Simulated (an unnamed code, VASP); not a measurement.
## KRuSe3 in VASP and in the unnamed code

```
K Ru Se
1.0
     5.50539    0.00000    0.00000
     0.00000    5.50539    0.00000
     0.00000    0.00000    5.50539
K Ru Se
1 1 3
Cartesian
  0.0000 0.0000 0.0000
  2.7527 2.7527 2.7527
  2.7527 0.0000 0.0000
  0.0000 2.7527 0.0000
  0.0000 0.0000 2.7527
```

Change from the starting cell: species swapped into the NbAgO3 type (Pm-3m, No. 221).

Alike in both runs: functional PBE; k mesh 4 × 4 × 4; occupations gaussian, width 0.1 eV; collinear spin.

The unnamed code relaxed the structure, and its values are those at the end. VASP's run is a single point on that final structure, the one shown.

|  | VASP | unnamed code |
| --- | --- | --- |
| version | VASP 6.6.1 | unnamed code |
| potentials or method | VASP PAW PBE potentials, release 64 (K_sv, Ru_pv, Se), cutoff 520 eV | scalar-relativistic, plane waves, PAW |
| valence electrons in the cell | 41 | 73 |

The unnamed code gave:

```
gap on the k mesh at the Fermi level (eV)                     : none
pressure (GPa)                                                : 0.1
net moment per atom (μB)                                      : 0.43
size of the moment on the site where the two differ most (μB) : 3.12
```

Problem. Estimate VASP's values.

Solution. gap on the k mesh at the Fermi level (eV): none; pressure (GPa): 0.1; net moment per atom (μB): 0.45; size of the moment on the site where the two differ most (μB): 2.93.

Site moments also hang on the region over which each program counts them. A gap of «none» marks a metal or a gap that the smearing closes. VASP's potentials hold 41 valence electrons a cell and the unnamed code's 73, so a difference there can come from the potentials and not from the codes.

Cost of the runs:

- unnamed code: 55 s of wall time on 1 thread of an Arm Neoverse V1, started by `dft run input.yaml --threads 1 --pin off --max-ram 2048MiB --backend cpu --events-out ev --progress --plain --runs-dir out`.

Each run was timed once on a host shared with other jobs, which can slow it. The unnamed code's time covers its whole relaxation, of 5 steps. The unnamed code was a development build.
